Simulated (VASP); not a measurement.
Input of a VASP 6.6.1 run:

INCAR

```
ALGO     = Normal         # electronic algorithm
EDIFF    = 1E-6           # SCF threshold, eV
ENCUT    = 520            # plane-wave cutoff, eV
GGA      = PE             # functional
ISIF     = 2              # what is computed and relaxed
ISMEAR   = -1             # smearing method
LASPH    = T              # aspherical terms in the spheres
LCHARG   = F              # write CHGCAR
LREAL    = Auto         
LWAVE    = F              # write WAVECAR
NBANDS   = 86             # bands
NELM     = 80             # most SCF steps
PREC     = Accurate       # precision mode
SIGMA    = 0.36           # smearing width, eV
```

File KPOINTS:

```
k-points
0
Gamma
  2 2 2
```

POSCAR

```
WC
1.0
   -3.0400810000     -5.2655740000      0.0000000000
    4.5601210000     -2.6327870000      0.0000000000
    0.0000000000      0.0000000000      5.9269890000
W C
8 8
Direct
    0.7783807927      0.4882196456      0.0438165146
    0.7780126297      0.5413719095      0.5642325302
    0.5318830199      0.0213958057      0.0207525271
    0.5006489745      0.0175463403      0.5134985066
    0.2609070700      0.3999846991      0.0153028798
    0.2515599334      0.5067985200      0.4947537443
   -0.0306834465     -0.0746866503      0.0425342446
   -0.0049829033      0.0061295677      0.5467362939
    0.5411222771      0.5461819003      0.2954451240
    0.4543887111      0.6944286100      0.7215805530
    0.3031948165      0.1142155660      0.2916151861
    0.2192518384      0.1736233201      0.7145111962
   -0.0326387184      0.5778521343      0.2904341479
    0.0179850340      0.6855467125      0.7903338440
    0.7626884711      0.0349847581      0.3285141916
    0.7702200536      0.1937298047      0.8146463575
```

Potentials or basis: VASP PAW PBE potentials, release 64 (W_sv, C).

Command:

```sh
$ cat potpaw_PBE.64/W_sv/POTCAR potpaw_PBE.64/C/POTCAR > POTCAR
$ mpirun -np 1 vasp_std > vasp.out
```

Problem. Predict the pressure.

Solution. 1.8 GPa.

Problem. What does it give for the largest force?

Solution. 6.705 eV/Å.

Problem. Estimate the band gap on the k mesh.

Solution. Zero (bands 72 and 73 overlap by 0.08 eV).

Forces on the atoms (eV/Å):
```
W    0.732  3.540 -0.963
W   -1.343  4.550 -0.057
W   -2.437  2.117  0.019
W   -2.268  0.789  5.476
W    2.633 -1.498  0.077
W   -1.637 -0.108  1.614
W    2.533 -4.757  1.192
W   -2.358  0.098  0.563
C    1.876  1.198 -1.181
C   -0.884 -1.909  2.065
C    4.195  3.164 -4.165
C    0.681 -4.265  3.506
C   -1.184 -4.911 -0.225
C   -1.139  1.263 -0.932
C    1.691  0.009 -5.064
C   -1.091  0.722 -1.926
```

Caveat: the k points lie up to 0.60 Å⁻¹ apart; so wide a smearing shifts energies and pressures; spin-orbit coupling is left out, which moves the levels of the heavy elements; forces of over 1 eV/Å act on the atoms, so gaps and moduli don't describe the material at rest.

Time and hardware: the PBE single point behind this (16 atoms in its input) needed 4.2 min of wall time on one MPI rank of Intel Xeon Platinum 8259CL (Skylake/Cascade Lake). The host was shared with other jobs.
